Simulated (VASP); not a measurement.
# LaH (P1) in VASP: single point with PBE

Aim: the single point of LaH with PBE.

All numbers are computed with VASP 6.6.1; they aren't measurements. Logs are shortened: lines on timing, memory, paths and dates and some standing lists are left out, and cuts for length are marked.

## Step 1: The cell of the first run

The typed cell holds 2 atoms: a = 4.200 Å, b = 4.200 Å, c = 4.200 Å, α = 90.00°, β = 90.00°, γ = 90.00°.

## Step 2: Single point, PBE

File INCAR:

```
  PREC = Accurate
  ENCUT = 500
  EDIFF = 1E-6
  ISMEAR = -1
  SIGMA = 0.3
  LREAL = False
  LASPH = True
  NELM = 200
  ALGO = Normal
  ISIF = 2
  LWAVE = False
  LCHARG = True
  GGA = PE
  LELF = True
  LVHAR = True
  NBANDS = 13
  GGA_COMPAT = False
  LMAXMIX = 6
```

File KPOINTS:

```
regular mesh
0
Gamma
  1 1 1
```

File POSCAR:

```
LaH
1.0
    4.2000000000      0.0000000000      0.0000000000
    0.0000000000      4.2000000000      0.0000000000
    0.0000000000      0.0000000000      4.2000000000
La H
1 1
Direct
    0.0000000000      0.0000000000      0.0000000000
    0.3328271341      0.1996962805      0.1497722103
```

Potentials or basis: VASP PAW PBE potentials, release 64 (La, H).

Command:

```
$ cat potpaw_PBE.64/La/POTCAR potpaw_PBE.64/H/POTCAR > POTCAR
$ mpirun -np 1 vasp_gam > vasp.out
```

OUTCAR:

```text
PREC = Accurate
   ENCUT = 500
   EDIFF = 1E-6
   ISMEAR = -1
   LREAL = False
   LASPH = True
   NELM = 200
   ISIF = 2
   GGA = PE

 ion  position               nearest neighbor table
   1  0.000  0.000  0.000-   2 1.75
   2  0.333  0.200  0.150-   1 1.75

  LATTYP: Found a simple cubic cell.
 ALAT       =     4.2000000000

  Lattice vectors:

 A1 = (   4.2000000000,   0.0000000000,   0.0000000000)
 A2 = (   0.0000000000,   4.2000000000,   0.0000000000)
 A3 = (   0.0000000000,   0.0000000000,   4.2000000000)

Analysis of symmetry for initial positions (statically):
=====================================================================
 Subroutine PRICEL returns:
 Original cell was already a primitive cell.

 Routine SETGRP: Setting up the symmetry group for a
 simple cubic supercell.

 Subroutine GETGRP returns: Found  1 space group operations
 (whereof  1 operations were pure point group operations)
 out of a pool of 48 trial point group operations.

The static configuration has the point symmetry C_1 .

Analysis of symmetry for dynamics (positions and initial velocities):
=====================================================================
 Subroutine PRICEL returns:
 Original cell was already a primitive cell.

 Routine SETGRP: Setting up the symmetry group for a
 simple cubic supercell.

 Subroutine GETGRP returns: Found  1 space group operations
 (whereof  1 operations were pure point group operations)
 out of a pool of 48 trial point group operations.

The dynamic configuration has the point symmetry C_1 .

 Subroutine INISYM returns: Found  1 space group operations
 (whereof  1 operations are pure point group operations),
 and found     1 'primitive' translations

----------------------------------------------------------------------------------------

                                     Primitive cell

  volume of cell :      74.0880

  direct lattice vectors                    reciprocal lattice vectors
     4.200000000  0.000000000  0.000000000     0.238095238  0.000000000  0.000000000
     0.000000000  4.200000000  0.000000000     0.000000000  0.238095238  0.000000000
     0.000000000  0.000000000  4.200000000     0.000000000  0.000000000  0.238095238

  length of vectors
     4.200000000  4.200000000  4.200000000     0.238095238  0.238095238  0.238095238
[... 53 lines left out ...]
   LSORBIT =      F    spin-orbit coupling
   LASPH  =      T    aspherical Exc in radial PAW
   ENCUT  =  500.0 eV  36.75 Ry    6.06 a.u.   7.66  7.66  7.66*2*pi/ulx,y,z
   NELM   =    200;   NELMIN=  2; NELMDL= -5     # of ELM steps
   EDIFF  = 0.1E-05   stopping-criterion for ELM
   LREAL  =      F    real-space projection
   EDIFFG = 0.1E-04   stopping-criterion for IOM
   NSW    =      0    number of steps for IOM
   IBRION =     -1    ionic relax: 0-MD 1-quasi-New 2-CG
   NFREE  =      0    steps in history (QN), initial steepest desc. (CG)
   ISIF   =      2    stress and relaxation
   ISYM   =      2    0-nonsym 1-usesym 2-fastsym
   POTIM  = 0.5000    time-step for ionic-motion
   TEBEG  =    0.0;   TEEND  =   0.0 temperature during run
   PSTRESS=    0.0 pullay stress
   NELECT =      12.0000    total number of electrons
   NUPDOWN=      -1.0000    fix difference up-down
   EMIN   =  10.00;   EMAX   =-10.00  energy-range for DOS
   EFERMI =   0.00;   METHOD = LEGACY
   ISMEAR =    -1;   SIGMA  =   0.30  broadening in eV -4-tet -1-fermi 0-gaus
   EFERMI_NEDOS =   21; number of points for ismear=-14 and -15
   IALGO  =     38    algorithm
   IMIX   =      4    mixing-type and parameters
     AMIX     =   0.40;   BMIX     =  1.00
     AMIX_MAG =   1.60;   BMIX_MAG =  1.00
  volume/ion in A,a.u.               =      37.04       249.99
  Fermi-wavevector in a.u.,A,eV,Ry     =   0.892386  1.686365 10.835031  0.796352
  Thomas-Fermi vector in A             =   2.014328
   LORBIT       =      0    0 simple, 1 ext, 2 COOP (PROOUT), +10 PAW based schemes
   GGA     = PE    functional components
   LHFCALC =     F    Hartree Fock is set to
   AEXX    =    0.0000 exact exchange contribution
   IVDW    =     0    specifies the selected vdW correction
   LEPSILON=     F    determine dielectric tensor
   LRPA    =     F    only Hartree local field effects (RPA)
 non-spin polarized calculation
  energy-cutoff  :      500.00
  volume of cell :       74.09
 maximum number of plane-waves:       932
 NGX is ok and might be reduce to    30
   NGX = 15   NGY = 15   NGZ = 15

 number of electron      12.0000001 magnetization

 Free energy of the ion-electron system (eV)
  ---------------------------------------------------
  ext. energy  EPLUGINS =         0.00000000
  ---------------------------------------------------
  free energy    TOTEN  =        -9.15624334 eV

  energy without entropy =       -8.56572513  energy(sigma->0) =       -8.86098423

 E-fermi :   2.0896     XC(G=0):  -7.1683

 val. band max:        1.6106715348   @ k =   0.0000   0.0000   0.0000
 cond. band min:       2.6047502020   @ k =   0.0000   0.0000   0.0000
 fundamental gap:      0.9940786672
 Fermi energy:         2.0895961212

 k-point     1 :       0.0000    0.0000    0.0000
  band No.  band energies     occupation
      1     -30.7734      2.00000
      2     -14.6868      2.00000
      3     -14.3379      2.00000
      4     -14.2507      2.00000
      5      -1.5371      1.99999
      6       1.6107      1.66303
      7       2.6048      0.30447
      8       3.4697      0.01989
      9       4.0356      0.00304
     10       4.0527      0.00287
     11       4.0891      0.00255
     12       4.1417      0.00214
     13       4.1595      0.00201

------------------------ aborting loop because EDIFF is reached ----------------------------------------

  FORCE on cell =-STRESS in cart. coord.  units (eV):
  Direction    XX          YY          ZZ          XY          YZ          ZX
  --------------------------------------------------------------------------------------
  -------------------------------------------------------------------------------------
  Total        2.8842991     -1.2725973     -1.6017762      3.0138647     -0.0908444      2.0784706
  in kB       62.3739159    -27.5203348    -34.6389370     65.1758138     -1.9645404     44.9476094
  external PRESSURE =       0.0715480 kB  Pullay stress =       0.0000000 kB

 VOLUME and BASIS-vectors are now :
 -----------------------------------------------------------------------------
  energy-cutoff  :      500.00
  volume of cell :       74.09
      direct lattice vectors                 reciprocal lattice vectors
     4.200000000  0.000000000  0.000000000     0.238095238  0.000000000  0.000000000
     0.000000000  4.200000000  0.000000000     0.000000000  0.238095238  0.000000000
     0.000000000  0.000000000  4.200000000     0.000000000  0.000000000  0.238095238

 POSITION                                       TOTAL-FORCE (eV/Angst)
 -----------------------------------------------------------------------------------
      0.00000      0.00000      0.00000        -4.891355     -0.072447      0.331704
      1.39787      0.83872      0.62904         4.891355      0.072447     -0.331704
 -----------------------------------------------------------------------------------
    total drift:                                0.000317     -0.000085     -0.000255

  FREE ENERGIE OF THE ION-ELECTRON SYSTEM (eV)
  ---------------------------------------------------
  free  energy   TOTEN  =        -9.1562433356 eV

  energy  without entropy=       -8.5657251284  energy(sigma->0) =       -8.86098423
```

stdout:

```text
POSCAR found type information on POSCAR LaH
 POSCAR found :  2 types and       2 ions
 scaLAPACK will be used
 LDA part: xc-table for (Slater+PW92), standard interpolation
 POSCAR, INCAR and KPOINTS ok, starting setup
 FFT: planning ... GRIDC
 FFT: planning ... GRID_SOFT
 FFT: planning ... GRID
 WAVECAR not read
 entering main loop
```

Run time: 19 s. Hardware: 1 thread of Intel Xeon Platinum 8259CL at 2.50GHz (Skylake/Cascade Lake), shared host; peak memory 0.17 GiB.

What came out:

* Free energy: -9.1562 eV
* Pressure: 0.0 GPa
* Largest force: 4.903 eV/Å

Forces on the atoms (eV/Å):
```
La  -4.891 -0.072  0.332
H    4.891  0.072 -0.332
```

Levels at points of the mesh, in eV from the Fermi level:
```tsv
k point	band 2	band 3	band 4	band 5	band 6	band 7	band 8	band 9	band 10	band 11
(0.00, 0.00, 0.00)	-16.78	-16.43	-16.34	-3.63	-0.48	0.52	1.38	1.95	1.96	2.00
```

Caveat: the k points lie up to 1.50 Å⁻¹ apart; spin-orbit coupling is left out, which moves the levels of the heavy elements; forces of over 1 eV/Å act on the atoms, so gaps and moduli don't describe the material at rest.
